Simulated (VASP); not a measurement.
Set up this calculation in VASP 6.6.1, as the native input.

```yaml
Task: single point
Functional: PBE
Potentials_or_basis: VASP PAW PBE potentials, release 64 (Co)
Cutoff: 520 eV
k_mesh: 17 × 17 × 10
Occupations: fermi-dirac, width 0.05 eV
Spin: no spin polarisation
Dipole_correction: no
Further_INCAR_settings: ALGO = Normal; EDIFF = 1e-07; NBANDS = 16
```

The structure of Co lies in POSCAR:

```
Co
1.0
    2.3510116202      0.0000000000      0.0000000000
   -1.1755058101      2.0360357877      0.0000000000
    0.0000000000      0.0000000000      3.7991067989
Co
2
Direct
    0.3333333333      0.6666666667      0.2500000000
    0.6666666667      0.3333333333      0.7500000000
```

These files were run (other wordings do the same):

INCAR

```
SYSTEM = Co
PREC = Accurate
ENCUT = 520
EDIFF = 1E-7
ISMEAR = -1
SIGMA = 0.05
LREAL = .FALSE.
LASPH = .TRUE.
NELM = 80
ALGO = Normal
ISIF = 2
LWAVE = .FALSE.
LCHARG = .FALSE.
GGA = PE
NBANDS = 16
```

KPOINTS

```
regular mesh
0
G
  17 17 10
  0 0 0
```

Potentials or basis: VASP PAW PBE potentials, release 64 (Co).

Run with:

```console
$ cat potpaw_PBE.64/Co/POTCAR > POTCAR
$ mpirun -np 1 vasp_std > vasp.out
```

It gave:

```json
{"Pressure": "42.1 GPa", "Band gap on the k mesh": "zero (bands 9 and 10 overlap by 1.83 eV)"}
```

Caveat: the cell stands under pressure; the run has no spin polarisation.

Run time: 58 s on 1 thread of Intel(R) Xeon(R) Platinum 8488C (Sapphire Rapids), on a shared host, peak memory 0.16 GiB.
